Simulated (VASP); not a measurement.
A run of VASP 6.6.1:

INCAR

```
  PREC = Accurate
  ENCUT = 600
  EDIFF = 1E-6
  ISMEAR = 0
  SIGMA = 0.2
  LREAL = False
  LASPH = True
  NELM = 120
  ALGO = Normal
  ISIF = 2
  LWAVE = False
  LCHARG = True
  GGA = PE
  LELF = True
  LVHAR = True
  NBANDS = 35
  GGA_COMPAT = False
```

KPOINTS

```
regular mesh
0
Gamma
  5 5 5
```

Contents of POSCAR:

```
Zn4O
1.0
   -3.5384250715      3.5384250715      1.3929542423
    3.5384250715     -3.5384250715      1.3929542423
    3.5384250715      3.5384250715     -1.3929542423
Zn O
4 1
Direct
    0.0000000000      0.2687130834      0.2687130834
    0.0000000000      0.7312869166      0.7312869166
    0.2687130834      0.0000000000      0.2687130834
    0.7312869166      0.0000000000      0.7312869166
    0.5000000000      0.5000000000      0.0000000000
```

Potentials or basis: VASP PAW PBE potentials, release 64 (Zn, O).

The run is started by

```console
$ cat potpaw_PBE.64/Zn/POTCAR potpaw_PBE.64/O/POTCAR > POTCAR
$ mpirun -np 1 vasp_std > vasp.out
```

Hardware: 1 thread of Intel Xeon 8481C, with other jobs on the host.

**Question.** How long does it take, and how much memory?

**Answer.** Run time: 81 s on 1 thread of Intel Xeon 8481C, on a shared host, peak memory 0.27 GiB. Counts: scf iterations 14, k points 18.
